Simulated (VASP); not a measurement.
# LiPd3 (P1) in VASP: single point with LDA

Aim: the single point of LiPd3 with LDA.

Program: VASP 6.6.1. These are calculated values, not measurements. Logs are shortened: lines on timing, memory, paths and dates and some standing lists are left out, and cuts for length are marked.

### Step 1. The cell of the first run

The typed cell holds 4 atoms: a = 3.850 Å, b = 3.850 Å, c = 3.850 Å, α = 90.00°, β = 90.00°, γ = 90.00°.

### Step 2. Single point, LDA

File INCAR:

```
SYSTEM = LiPd3
PREC = Accurate
ENCUT = 750
EDIFF = 1E-6
ISMEAR = 0
SIGMA = 0.05
LREAL = .False.
LASPH = .True.
NELM = 120
ALGO = Normal
ISIF = 2
LWAVE = .False.
LCHARG = .False.
NBANDS = 24
GGA_COMPAT = .False.
```

File KPOINTS:

```
regular mesh
0
Gamma
  10 10 10
  0 0 0
```

File POSCAR:

```
LiPd3
1.0
    3.8499972700      0.0000000000      0.0000000000
    0.0000000000      3.8499972700      0.0000000000
    0.0000000000      0.0000000000      3.8499972700
Li Pd
1 3
Direct
    0.0000000000      0.0000000000      0.0000000000
    0.0000000000      0.5000000000      0.5000000000
    0.5000000000      0.0000000000      0.5000000000
    0.5077431706      0.4668668163      0.0189789398
```

Potentials or basis: VASP PAW LDA potentials, release 64 (Li_sv, Pd).

On the command line:

```bash
cat potpaw_LDA.64/Li_sv/POTCAR potpaw_LDA.64/Pd/POTCAR > POTCAR
mpirun -np 1 vasp_std > vasp.out
```

OUTCAR:

```text
SYSTEM = LiPd3
   PREC = Accurate
   ENCUT = 750
   EDIFF = 1E-6
   ISMEAR = 0
   LREAL = .False.
   LASPH = .True.
   NELM = 120
   ISIF = 2

 ion  position               nearest neighbor table
   1  0.000  0.000  0.000-   4 2.61   4 2.66   3 2.72   2 2.72   2 2.72   3 2.72   2 2.72   2 2.72
                             3 2.72   3 2.72   4 2.79   4 2.84
   2  0.000  0.500  0.500-   4 2.65   4 2.70   3 2.72   1 2.72   1 2.72   1 2.72   3 2.72   1 2.72
                             3 2.72   3 2.72   4 2.76   4 2.80
   3  0.500  0.000  0.500-   4 2.58   4 2.69   2 2.72   1 2.72   1 2.72   2 2.72   1 2.72   2 2.72
                             1 2.72   2 2.72   4 2.76   4 2.86
   4  0.508  0.467  0.019-   3 2.58   1 2.61   2 2.65   1 2.66   3 2.69   2 2.70   2 2.76   3 2.76
                             1 2.79   2 2.80   1 2.84   3 2.86

  LATTYP: Found a simple cubic cell.
 ALAT       =     3.8499972700

  Lattice vectors:

 A1 = (   3.8499972700,   0.0000000000,   0.0000000000)
 A2 = (   0.0000000000,   3.8499972700,   0.0000000000)
 A3 = (   0.0000000000,   0.0000000000,   3.8499972700)

Analysis of symmetry for initial positions (statically):
=====================================================================
 Subroutine PRICEL returns:
 Original cell was already a primitive cell.

 Routine SETGRP: Setting up the symmetry group for a
 simple cubic supercell.

 Subroutine GETGRP returns: Found  1 space group operations
 (whereof  1 operations were pure point group operations)
 out of a pool of 48 trial point group operations.

The static configuration has the point symmetry C_1 .

Analysis of symmetry for dynamics (positions and initial velocities):
=====================================================================
 Subroutine PRICEL returns:
 Original cell was already a primitive cell.

 Routine SETGRP: Setting up the symmetry group for a
 simple cubic supercell.

 Subroutine GETGRP returns: Found  1 space group operations
 (whereof  1 operations were pure point group operations)
 out of a pool of 48 trial point group operations.

The dynamic configuration has the point symmetry C_1 .

 Subroutine INISYM returns: Found  1 space group operations
 (whereof  1 operations are pure point group operations),
 and found     1 'primitive' translations

----------------------------------------------------------------------------------------

                                     Primitive cell

  volume of cell :      57.0665

  direct lattice vectors                    reciprocal lattice vectors
[... 93 lines left out ...]
   EDIFFG = 0.1E-04   stopping-criterion for IOM
   NSW    =      0    number of steps for IOM
   IBRION =     -1    ionic relax: 0-MD 1-quasi-New 2-CG
   NFREE  =      0    steps in history (QN), initial steepest desc. (CG)
   ISIF   =      2    stress and relaxation
   ISYM   =      2    0-nonsym 1-usesym 2-fastsym
   POTIM  = 0.5000    time-step for ionic-motion
   TEBEG  =    0.0;   TEEND  =   0.0 temperature during run
   PSTRESS=    0.0 pullay stress
   NELECT =      33.0000    total number of electrons
   NUPDOWN=      -1.0000    fix difference up-down
   EMIN   =  10.00;   EMAX   =-10.00  energy-range for DOS
   EFERMI =   0.00;   METHOD = LEGACY
   ISMEAR =     0;   SIGMA  =   0.05  broadening in eV -4-tet -1-fermi 0-gaus
   EFERMI_NEDOS =   21; number of points for ismear=-14 and -15
   IALGO  =     38    algorithm
   IMIX   =      4    mixing-type and parameters
     AMIX     =   0.40;   BMIX     =  1.00
     AMIX_MAG =   1.60;   BMIX_MAG =  1.00
  volume/ion in A,a.u.               =      14.27        96.28
  Fermi-wavevector in a.u.,A,eV,Ry     =   1.363910  2.577416 25.310246  1.860251
  Thomas-Fermi vector in A             =   2.490272
   LORBIT       =      0    0 simple, 1 ext, 2 COOP (PROOUT), +10 PAW based schemes
   GGA     = CA    functional components
   LHFCALC =     F    Hartree Fock is set to
   AEXX    =    0.0000 exact exchange contribution
   IVDW    =     0    specifies the selected vdW correction
   LEPSILON=     F    determine dielectric tensor
   LRPA    =     F    only Hartree local field effects (RPA)
 non-spin polarized calculation
 Gauss-broadening in eV      SIGMA  =   0.05
  energy-cutoff  :      750.00
  volume of cell :       57.07
 maximum number of plane-waves:      2685
 NGX is ok and might be reduce to    36
   NGX = 17   NGY = 17   NGZ = 17

 number of electron      33.0000001 magnetization

 Free energy of the ion-electron system (eV)
  ---------------------------------------------------
  ext. energy  EPLUGINS =         0.00000000
  ---------------------------------------------------
  free energy    TOTEN  =       -22.40645455 eV

  energy without entropy =      -22.40114450  energy(sigma->0) =      -22.40379953

 E-fermi :   7.6129     XC(G=0): -12.3988

 val. band max:        7.6127148745   @ k =   0.2000   0.4000   0.2000
 cond. band min:       7.6139930748   @ k =   0.0000   0.0000   0.1000
 fundamental gap:      0.0012782003
 Fermi energy:         7.6128541006

 k-point     1 :       0.0000    0.0000    0.0000
  band No.  band energies     occupation
      1     -36.0865      2.00000
      2       1.0757      2.00000
      3       2.4673      2.00000
      4       3.1386      2.00000
      5       3.1454      2.00000
      6       3.1855      2.00000
[... 637 lines left out ...]
     23      18.4175      0.00000
     24      19.1922      0.00000

 [... further k-points ...]

------------------------ aborting loop because EDIFF is reached ----------------------------------------

  FORCE on cell =-STRESS in cart. coord.  units (eV):
  Direction    XX          YY          ZZ          XY          YZ          ZX
  --------------------------------------------------------------------------------------
  -------------------------------------------------------------------------------------
  Total       -2.7595038     -2.6355684     -2.5193993     -0.0013825     -0.2534687      0.0561462
  in kB      -77.4747740    -73.9952111    -70.7336926     -0.0388140     -7.1162901      1.5763379
  external PRESSURE =     -74.0678926 kB  Pullay stress =       0.0000000 kB

 VOLUME and BASIS-vectors are now :
 -----------------------------------------------------------------------------
  energy-cutoff  :      750.00
  volume of cell :       57.07
      direct lattice vectors                 reciprocal lattice vectors
     3.849997270  0.000000000  0.000000000     0.259740444  0.000000000  0.000000000
     0.000000000  3.849997270  0.000000000     0.000000000  0.259740444  0.000000000
     0.000000000  0.000000000  3.849997270     0.000000000  0.000000000  0.259740444

 POSITION                                       TOTAL-FORCE (eV/Angst)
 -----------------------------------------------------------------------------------
      0.00000      0.00000      0.00000         0.045611     -0.184304     -0.006732
      0.00000      1.92500      1.92500         0.151185     -0.055045      0.364753
      1.92500      0.00000      1.92500         0.008946     -0.669821      0.407292
      1.95481      1.79744      0.07307        -0.205742      0.909170     -0.765314
 -----------------------------------------------------------------------------------
    total drift:                                0.000007     -0.000413      0.000071

  FREE ENERGIE OF THE ION-ELECTRON SYSTEM (eV)
  ---------------------------------------------------
  free  energy   TOTEN  =       -22.4064545514 eV

  energy  without entropy=      -22.4011445036  energy(sigma->0) =      -22.40379953
```

stdout:

```text
POSCAR found type information on POSCAR LiPd
 POSCAR found :  2 types and       4 ions
 scaLAPACK will be used
 LDA part: xc-table for (Slater(with rela. corr.)+CA(PZ))
 , standard interpolation
 POSCAR, INCAR and KPOINTS ok, starting setup
 FFT: planning ... GRIDC
 FFT: planning ... GRID_SOFT
 FFT: planning ... GRID
 WAVECAR not read
 entering main loop
```

It took 24 min on 1 thread of Intel Xeon 8259CL, shared host; peak memory 0.94 GiB.

Results:

```
Free energy            : -22.4065 eV
Pressure               : -7.4 GPa
Largest force          : 1.206 eV/Å
Band gap on the k mesh : zero (an odd number of electrons rules out a gap without spin polarisation)
```

Forces in eV/Å, atoms in the order of the input:
```
Li   0.046 -0.184 -0.007
Pd   0.151 -0.055  0.365
Pd   0.009 -0.670  0.407
Pd  -0.206  0.909 -0.765
```

Caveat: the cell stands under tension; forces of over 1 eV/Å act on the atoms, so gaps and moduli don't describe the material at rest.
